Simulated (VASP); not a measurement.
# Al12N11F (a cell with a defect) in VASP: relaxation of the atoms with PBEsol

Aim: the relaxation of the atoms of Al12N11F (a cell with a defect) with PBEsol.

Program: VASP 6.6.1. These are calculated values, not measurements. Logs are shortened: lines on timing, memory, paths and dates and some standing lists are left out, and cuts for length are marked.

### 1 The cell of the first run

The cell holds a defect, 24 atoms: a = 6.191 Å, b = 6.191 Å, c = 9.287 Å, α = 60.00°, β = 60.00°, γ = 60.00°.

### 2 Relaxation of the atoms, PBEsol, collinear spin

The input, INCAR:

```
ALGO     = Normal         # electronic algorithm
EDIFF    = 1E-7           # SCF threshold, eV
EDIFFG   = -0.03          # ionic threshold
ENCUT    = 520            # plane-wave cutoff, eV
GGA      = PS             # functional
GGA_COMPAT= False        
IBRION   = 2              # ionic algorithm
ISIF     = 2              # what is computed and relaxed
ISMEAR   = -1             # smearing method
ISPIN    = 2              # spin polarisation
ISYM     = 0            
LASPH    = True           # aspherical terms in the spheres
LCHARG   = False          # write CHGCAR
LORBIT   = 11             # projections on sites
LREAL    = False          # projectors in reciprocal space
LWAVE    = False          # write WAVECAR
MAGMOM   = 0 0 0.2 0 0 0.2 0 0.2 0 0 0.2 0 0 0 0 0 0 0 0 0 0 0 0 0.2 # initial moments
NELECT   = 99.0         
NELM     = 200            # most SCF steps
NELMIN   = 4            
NSW      = 100            # ionic steps
PREC     = Accurate       # precision mode
SIGMA    = 0.05           # smearing width, eV
```

The input, KPOINTS:

```
Automatic mesh
0
Gamma
  1 1 1
  0.25 0.25 0.25
```

The input, POSCAR:

```
Al12N11F
1.0
    0.0000000000      4.3777220000      4.3777220000
    4.3777220000      0.0000000000      4.3777220000
    6.5665830000      6.5665830000      0.0000000000
Al N F
12 11 1
Direct
    0.9931180000      0.0137420000      0.9984600000
    0.0010620000      0.9997770000      0.6653780000
    0.4953100000      0.5001260000      0.3368900000
    0.0040610000      0.9958880000      0.3333910000
    0.4982730000      0.4964600000      0.9998490000
    0.4951210000      0.5019110000      0.6672020000
    0.9990140000      0.4996830000      0.9998780000
    0.5020050000      0.0010270000      0.3306650000
    0.0022000000      0.4957350000      0.6701950000
    0.5003900000      0.0006300000      0.9969530000
    0.9998250000      0.5010670000      0.3307880000
    0.5031300000      0.9976230000      0.6703710000
    0.1238260000      0.1299330000      0.0845330000
    0.1258360000      0.1217400000      0.7526330000
    0.1217020000      0.1285310000      0.4204590000
    0.6195040000      0.6304600000      0.0806710000
    0.6219140000      0.6233720000      0.7503730000
    0.1224020000      0.6192070000      0.0839150000
    0.6234520000      0.1221170000      0.4185690000
    0.1225070000      0.6316360000      0.7499870000
    0.6200410000      0.1221030000      0.0859050000
    0.1263560000      0.6210140000      0.4166260000
    0.6233430000      0.1281830000      0.7474730000
    0.6281440000      0.6294650000      0.4139410000
```

Potentials or basis: VASP PAW PBE potentials, release 64 (Al, N, F).

Launch:

```
> cat potpaw_PBE.64/Al/POTCAR potpaw_PBE.64/N/POTCAR potpaw_PBE.64/F/POTCAR > POTCAR
> mpirun -np 1 vasp_std > vasp.out
```

OUTCAR:

```text
EDIFF = 1E-7
   EDIFFG = -0.03
   ENCUT = 520
   GGA = PS
   IBRION = 2
   ISIF = 2
   ISMEAR = -1
   ISPIN = 2
   ISYM = 0
   LASPH = True
   LORBIT = 11
   LREAL = False
   NELECT = 99.0
   NELM = 200
   NELMIN = 4
   NSW = 100
   PREC = Accurate

 ion  position               nearest neighbor table
   1  0.993  0.014  0.998-  14 1.87  21 1.89  13 1.90  18 1.99   9 3.02   5 3.03   7 3.03   8 3.06
                             4 3.09  10 3.09  10 3.10  12 3.10   2 3.11  11 3.13   7 3.16   5 3.17
   2  0.001  1.000  0.665-  15 1.86  20 1.86  14 1.91  23 1.91  12 3.07   6 3.07   4 3.09  10 3.09
                             9 3.09   9 3.10   7 3.10   8 3.10  11 3.11   1 3.11   6 3.12  12 3.13
   3  0.495  0.500  0.337-  22 1.87  24 1.91  19 1.91  16 1.94   4 3.06   6 3.07   9 3.07   8 3.09
                            11 3.09  11 3.10   8 3.10  12 3.10   7 3.12  10 3.13   5 3.13   4 3.14
   4  0.004  0.996  0.333-  13 1.89  22 1.90  19 1.92  15 1.93   3 3.06   2 3.09   8 3.09  11 3.09
                             1 3.09  10 3.10  11 3.10   8 3.11   7 3.11   9 3.11  12 3.12   3 3.14
   5  0.498  0.496  1.000-  17 1.89  21 1.89  18 1.90  16 1.90   1 3.03   8 3.07  10 3.08  11 3.08
                             7 3.08  12 3.08   6 3.08   9 3.09   7 3.11  10 3.11   3 3.13   1 3.17
   6  0.495  0.502  0.667-  20 1.88  17 1.89  23 1.89  24 1.92   9 3.06   2 3.07   3 3.07   7 3.08
                             5 3.08  10 3.08  12 3.08   8 3.11  12 3.11   2 3.12  11 3.12   9 3.13
   7  0.999  0.500  1.000-  18 1.87  13 1.87  20 1.90  16 1.92   1 3.03   9 3.06  11 3.08   6 3.08
                             5 3.08  10 3.09  10 3.10   2 3.10   4 3.11   5 3.11   3 3.12   1 3.16
   8  0.502  0.001  0.331-  21 1.86  24 1.88  19 1.89  15 1.92   1 3.06   5 3.07   4 3.09  11 3.09
                             3 3.09   3 3.10  11 3.10   2 3.10   4 3.11  10 3.11   6 3.11  12 3.15
   9  0.002  0.496  0.670-  14 1.89  20 1.90  17 1.92  22 1.92   1 3.02   6 3.06   7 3.06   3 3.07
[... 5 lines left out ...]
  12  0.503  0.998  0.670-  23 1.85  17 1.89  14 1.91  19 1.91  10 3.03   2 3.07   5 3.08   6 3.08
                             9 3.09   9 3.10   1 3.10   3 3.10   6 3.11   4 3.12   2 3.13   8 3.15
  13  0.124  0.130  0.085-   7 1.87   4 1.89   1 1.90  10 1.90
  14  0.126  0.122  0.753-   1 1.87   9 1.89  12 1.91   2 1.91
  15  0.122  0.129  0.420-   2 1.86  11 1.88   8 1.92   4 1.93
  16  0.620  0.630  0.081-  10 1.87   5 1.90   7 1.92   3 1.94
  17  0.622  0.623  0.750-   6 1.89   5 1.89  12 1.89   9 1.92
  18  0.122  0.619  0.084-   7 1.87  11 1.87   5 1.90   1 1.99
  19  0.623  0.122  0.419-   8 1.89  12 1.91   3 1.91   4 1.92
  20  0.123  0.632  0.750-   2 1.86   6 1.88   7 1.90   9 1.90
  21  0.620  0.122  0.086-   8 1.86   1 1.89   5 1.89  10 1.89
  22  0.126  0.621  0.417-   3 1.87   4 1.90  11 1.90   9 1.92
  23  0.623  0.128  0.747-  12 1.85   6 1.89  10 1.89   2 1.91
  24  0.628  0.629  0.414-   8 1.88  11 1.88   3 1.91   6 1.92

IMPORTANT INFORMATION: All symmetrisations will be switched off!
NOSYMM: (Re-)initialisation of all symmetry stuff for point group C_1.

----------------------------------------------------------------------------------------

                                     Primitive cell

  volume of cell :     251.6899

  direct lattice vectors                    reciprocal lattice vectors
     0.000000000  4.377722000  4.377722000    -0.114214653  0.114214653  0.114214653
     4.377722000  0.000000000  4.377722000     0.114214653 -0.114214653  0.114214653
     6.566583000  6.566583000  0.000000000     0.076143102  0.076143102 -0.076143102

  length of vectors
     6.191033825  6.191033825  9.286550737     0.197825582  0.197825582  0.131883722

  position of ions in fractional coordinates (direct lattice)
     0.993118000  0.013742000  0.998460000
     0.001062000  0.999777000  0.665378000
     0.495310000  0.500126000  0.336890000
     0.004061000  0.995888000  0.333391000
     0.498273000  0.496460000  0.999849000
     0.495121000  0.501911000  0.667202000
[... 16 lines left out ...]
     0.623343000  0.128183000  0.747473000
     0.628144000  0.629465000  0.413941000

  ion indices of the primitive-cell ions
   primitive index   ion index
                 1           1
                 2           2
                 3           3
                 4           4
                 5           5
                 6           6
[... 16 lines left out ...]
                23          23
                24          24

----------------------------------------------------------------------------------------

 KPOINTS: Automatic mesh

Automatic generation of k-mesh.
 Grid dimensions read from file:
[... 48 lines left out ...]
   ISYM   =      0    0-nonsym 1-usesym 2-fastsym
   POTIM  = 0.5000    time-step for ionic-motion
   TEBEG  =    0.0;   TEEND  =   0.0 temperature during run
   PSTRESS=    0.0 pullay stress
   NELECT =      99.0000    total number of electrons
   NUPDOWN=      -1.0000    fix difference up-down
   EMIN   =  10.00;   EMAX   =-10.00  energy-range for DOS
   EFERMI =   0.00;   METHOD = LEGACY
   ISMEAR =    -1;   SIGMA  =   0.05  broadening in eV -4-tet -1-fermi 0-gaus
   EFERMI_NEDOS =   21; number of points for ismear=-14 and -15
   IALGO  =     38    algorithm
   IMIX   =      4    mixing-type and parameters
     AMIX     =   0.40;   BMIX     =  1.00
     AMIX_MAG =   1.60;   BMIX_MAG =  1.00
  volume/ion in A,a.u.               =      10.49        70.77
  Fermi-wavevector in a.u.,A,eV,Ry     =   1.199494  2.266714 19.575860  1.438785
  Thomas-Fermi vector in A             =   2.335355
   LORBIT       =     11    0 simple, 1 ext, 2 COOP (PROOUT), +10 PAW based schemes
   GGA     = PS    functional components
   LHFCALC =     F    Hartree Fock is set to
   AEXX    =    0.0000 exact exchange contribution
   IVDW    =     0    specifies the selected vdW correction
   LEPSILON=     F    determine dielectric tensor
   LRPA    =     F    only Hartree local field effects (RPA)
 conjugate gradient relaxation of ions
 spin polarized calculation
  energy-cutoff  :      520.00
  volume of cell :      251.69
 maximum number of plane-waves:      6766
 NGX is ok and might be reduce to    48

--------------------------------------- Ionic step        1  -------------------------------------------

 number of electron      99.0000005 magnetization       0.9878193

 Free energy of the ion-electron system (eV)
  ---------------------------------------------------
  ext. energy  EPLUGINS =         0.00000000
  ---------------------------------------------------
  free energy    TOTEN  =      -166.01232660 eV

  energy without entropy =     -166.00859657  energy(sigma->0) =     -166.01046159

------------------------ aborting loop because EDIFF is reached ----------------------------------------

  FORCE on cell =-STRESS in cart. coord.  units (eV):
  Direction    XX          YY          ZZ          XY          YZ          ZX
  --------------------------------------------------------------------------------------
  -------------------------------------------------------------------------------------
  Total       24.2171441     24.1148704     12.3141484     -7.0166494      0.0650365      0.9084481
  in kB      154.1585857    153.5075441     78.3879258    -44.6657438      0.4140018      5.7828899
  external PRESSURE =     128.6846852 kB  Pullay stress =       0.0000000 kB
[... 155 lines left out ...]
  FREE ENERGIE OF THE ION-ELECTRON SYSTEM (eV)
  ---------------------------------------------------
  free  energy   TOTEN  =      -166.8669355818 eV

  energy  without entropy=     -166.8611230994  energy(sigma->0) =     -166.86402934

[... ionic steps 4 to 29 ...]

--------------------------------------- Ionic step       30  -------------------------------------------

 number of electron      99.0000001 magnetization       0.9305248

------------------------ aborting loop because EDIFF is reached ----------------------------------------
[... 111 lines left out ...]
--------------------------------------- Ionic step       32  -------------------------------------------

 number of electron      99.0000002 magnetization       0.9313559

 Free energy of the ion-electron system (eV)
  ---------------------------------------------------
  ext. energy  EPLUGINS =         0.00000000
  ---------------------------------------------------
  free energy    TOTEN  =      -167.26106613 eV

  energy without entropy =     -167.24611738  energy(sigma->0) =     -167.25359175

 E-fermi :   9.5466     XC(G=0): -11.1449

 val. band max:        9.3797698811   @ k =   0.2500   0.2500   0.2500
 cond. band min:       9.7134514134   @ k =   0.2500   0.2500   0.2500
 fundamental gap:      0.3336815323
 Fermi energy:         9.5466103575

 spin component 1

 k-point     1 :       0.2500    0.2500    0.2500
  band No.  band energies     occupation
      1     -18.2405      1.00000
      2      -8.9279      1.00000
      3      -7.7511      1.00000
      4      -7.6698      1.00000
      5      -7.5588      1.00000
      6      -7.2091      1.00000
[... 53 lines left out ...]
     60      13.0767      0.00000
     61      13.6784      0.00000
 Fermi energy:         9.5466103575

 spin component 2

 k-point     1 :       0.2500    0.2500    0.2500
  band No.  band energies     occupation
      1     -18.1519      1.00000
      2      -8.8900      1.00000
      3      -7.7032      1.00000
      4      -7.6309      1.00000
      5      -7.5206      1.00000
      6      -7.1694      1.00000
[... 53 lines left out ...]
     60      13.1623      0.00000
     61      13.8740      0.00000
 [bands above 61 left out]

------------------------ aborting loop because EDIFF is reached ----------------------------------------

  FORCE on cell =-STRESS in cart. coord.  units (eV):
  Direction    XX          YY          ZZ          XY          YZ          ZX
  --------------------------------------------------------------------------------------
  -------------------------------------------------------------------------------------
  Total       26.4432989     26.6397283     16.5168663     -7.8316324      1.9943533      1.9713169
  in kB      168.3295741    169.5799810    105.1410825    -49.8536643     12.6954146     12.5487725
  external PRESSURE =     147.6835458 kB  Pullay stress =       0.0000000 kB
[... 39 lines left out ...]
  FREE ENERGIE OF THE ION-ELECTRON SYSTEM (eV)
  ---------------------------------------------------
  free  energy   TOTEN  =      -167.2610661286 eV

  energy  without entropy=     -167.2461173751  energy(sigma->0) =     -167.25359175

 reached required accuracy - stopping structural energy minimisation

 total charge

# of ion       s       p       d       tot
------------------------------------------
    1        0.371   0.470   0.000   0.840
    2        0.366   0.453   0.000   0.819
    3        0.378   0.466   0.000   0.843
    4        0.371   0.473   0.000   0.844
    5        0.360   0.457   0.000   0.817
    6        0.371   0.442   0.000   0.813
[... 16 lines left out ...]
   23        1.220   2.648   0.000   3.868
   24        1.764   4.353   0.000   6.117
--------------------------------------------------
tot         19.685  38.977   0.000  58.662

 magnetization (x)

# of ion       s       p       d       tot
------------------------------------------
    1        0.001   0.000   0.000   0.001
    2        0.001  -0.001   0.000   0.000
    3        0.026   0.015   0.000   0.041
    4        0.001  -0.000   0.000   0.000
    5        0.006   0.001   0.000   0.006
    6        0.008   0.011   0.000   0.019
[... 16 lines left out ...]
   23        0.009   0.005   0.000   0.014
   24        0.024   0.013   0.000   0.037
--------------------------------------------------
tot          0.223   0.167   0.000   0.390
```

Wall time 73 min (1 thread of Intel Xeon 8259CL, shared host); peak memory 0.52 GiB.

What came out:

```
Free energy                                           : -167.2611 eV
Energy gained by relaxing                             : 52.0 meV/atom
Ionic steps                                           : 32
Largest force after relaxing                          : 0.020 eV/Å
Net moment                                            : 0.93 μB per cell
Site moments                                          : Al +0.00, +0.04, +0.01, +0.02 (each value once); N +0.01, +0.02, +0.04 (each value once); F +0.04 μB
Valence electrons inside the program's atomic spheres : Al 0.84, 0.82, 0.81 (each value once); N 3.84, 3.86, 3.87, 3.89, 3.85, 3.88 (each value once); F 6.12
```

Forces in eV/Å, atoms in the order of the input:
```
Al   0.001  0.000 -0.002
Al  -0.011 -0.008 -0.006
Al  -0.001 -0.003  0.004
Al  -0.013 -0.012  0.008
Al   0.003  0.005 -0.003
Al  -0.005 -0.009 -0.012
Al   0.009  0.004  0.012
Al   0.008  0.010 -0.008
Al  -0.007  0.000 -0.007
Al   0.007  0.014  0.006
Al   0.012  0.006 -0.003
Al   0.000 -0.010 -0.005
N   -0.010 -0.013  0.010
N   -0.003 -0.003 -0.008
N   -0.010 -0.013  0.002
N    0.013  0.007  0.005
N   -0.009 -0.002 -0.013
N    0.005  0.009  0.004
N    0.005 -0.003  0.013
N    0.005 -0.010 -0.010
N    0.003  0.011  0.006
N    0.003  0.008  0.014
N   -0.005  0.007 -0.006
F    0.000  0.001 -0.001
```

The path:
```
step  energy change (eV)  largest force (eV/Å)  pressure (GPa)
   1              0.0000                2.7120           12.87
   2             -0.8511                0.5857           12.93
   3             -0.8546                0.6445           13.00
   4             -0.9389                0.2644           13.15
   5             -0.9406                0.3062           13.19
   6             -0.9768                0.2475           13.38
   7             -0.9967                0.4993           13.65
   8             -1.0193                0.4509           13.70
   9             -1.0680                0.4185           13.87
  10             -0.9726                0.7928           14.80
  11             -1.0755                0.4545           13.96
  12             -1.1221                0.4051           14.19
  13             -1.1430                0.3409           14.53
  14             -1.1723                0.2730           14.62
  15             -1.1813                0.3982           14.71
  16             -1.2073                0.1823           14.60
  17             -1.2117                0.2566           14.54
  18             -1.2217                0.1543           14.50
  19             -1.2219                0.1551           14.50
  20             -1.2277                0.1594           14.52
  21             -1.2290                0.1616           14.54
  22             -1.2340                0.1563           14.59
  23             -1.2376                0.1595           14.67
  24             -1.2420                0.1157           14.70
  25             -1.2435                0.1151           14.74
  26             -1.2455                0.0637           14.75
  27             -1.2457                0.0709           14.76
  28             -1.2471                0.0508           14.76
  29             -1.2474                0.0707           14.76
  30             -1.2482                0.0391           14.77
  31             -1.2482                0.0469           14.77
  32             -1.2487                0.0198           14.77
```

Final structure:
```
CELL_PARAMETERS angstrom
0.00000 4.37772 4.37772
4.37772 0.00000 4.37772
6.56658 6.56658 0.00000
ATOMIC_POSITIONS crystal
Al 0.00141 0.00368 0.99376
Al 0.99439 0.99608 0.67104
Al 0.47443 0.47701 0.31646
Al 0.99522 0.99709 0.33694
Al 0.48953 0.49201 0.01614
Al 0.49186 0.49314 0.68080
Al 0.99562 0.50258 0.00017
Al 0.47509 0.06371 0.31671
Al 0.99141 0.50190 0.66931
Al 0.50078 0.99736 0.00019
Al 0.05985 0.47846 0.31742
Al 0.50000 0.99320 0.66901
N 0.12372 0.12555 0.08456
N 0.12821 0.13014 0.74439
N 0.11017 0.11360 0.42597
N 0.63443 0.63610 0.07291
N 0.61579 0.61773 0.76063
N 0.11680 0.63852 0.07437
N 0.62958 0.11279 0.42330
N 0.12495 0.62257 0.75012
N 0.63633 0.11953 0.07392
N 0.11085 0.63166 0.42370
N 0.62074 0.12625 0.75020
F 0.65134 0.64078 0.43307
```

Caveat: the k points lie up to 1.24 Å⁻¹ apart, too coarse for converged energies, forces and pressures; the cell carries a net charge on a neutralising background, which shifts energy and pressure; the cell is charged against a uniform background, so pressure and absolute levels hang on convention; the PAW data sets were made with another functional, which shifts forces and pressure a little.
